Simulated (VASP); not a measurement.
Here is a VASP 6.6.1 calculation.

Contents of INCAR:

```
  PREC = Accurate
  ENCUT = 520
  EDIFF = 1E-6
  ISMEAR = 0
  SIGMA = 0.05
  LREAL = F
  LASPH = T
  NELM = 80
  ALGO = Normal
  ISIF = 2
  LWAVE = F
  LCHARG = T
  LDIPOL = T
  IDIPOL = 3
  DIPOL = 0.5 0.5 0.323
  GGA = PE
  IVDW = 12
  LELF = T
  LVHAR = T
  LVACPOTAV = T
  NBANDS = 37
```

The input KPOINTS:

```
Automatic mesh
0
Gamma
  8 7 1
```

The input POSCAR:

```
C5N
1.0
    3.6473242087      0.0000000000      0.0000000000
   -1.6658829526      3.9310150920      0.0000000000
    0.0000000000      0.0000000000     23.1309581756
C N
10 2
Direct
    0.5001799340      0.3333933113      0.1729284178
    0.4998200660      0.6666066887      0.1729284178
    0.5001799340      0.8333933113      0.2262110668
    0.4998200660      0.1666066887      0.2262110668
    0.5000212336      0.3353169660      0.2794744906
    0.4999787664      0.6646830340      0.2794744906
    0.5001286265      0.8366480411      0.3329734377
    0.4998713735      0.1633519589      0.3329734377
    0.4997623706      0.3544335280      0.3817809063
    0.5002376294      0.6455664720      0.3817809063
    0.4997623706      0.8544335280      0.5201236405
    0.4997623706      0.8544335280      0.5676789554
```

Potentials or basis: VASP PAW PBE potentials, release 64 (C, N).

Command:

```bash
$ cat potpaw_PBE.64/C/POTCAR potpaw_PBE.64/N/POTCAR > POTCAR
$ mpirun -np 1 vasp_std > vasp.out
```

(1) Predict the largest force.

(2) What does it give for the dispersion energy per atom?

(3) What does it give for the band gap on the k mesh?

Answers

(1) 6.777 eV/Å.

(2) -0.106 eV.

(3) zero (bands 25 and 26 overlap by 0.73 eV).

Caveat: the standard files for N, O and F lose accuracy on very short bonds.

The PBE+D3(BJ) single point behind this (12 atoms in its input) took 5.1 min (wall time) on one MPI rank of Intel Xeon 6975P-C (Granite Rapids). The host was shared, so the time is rough.
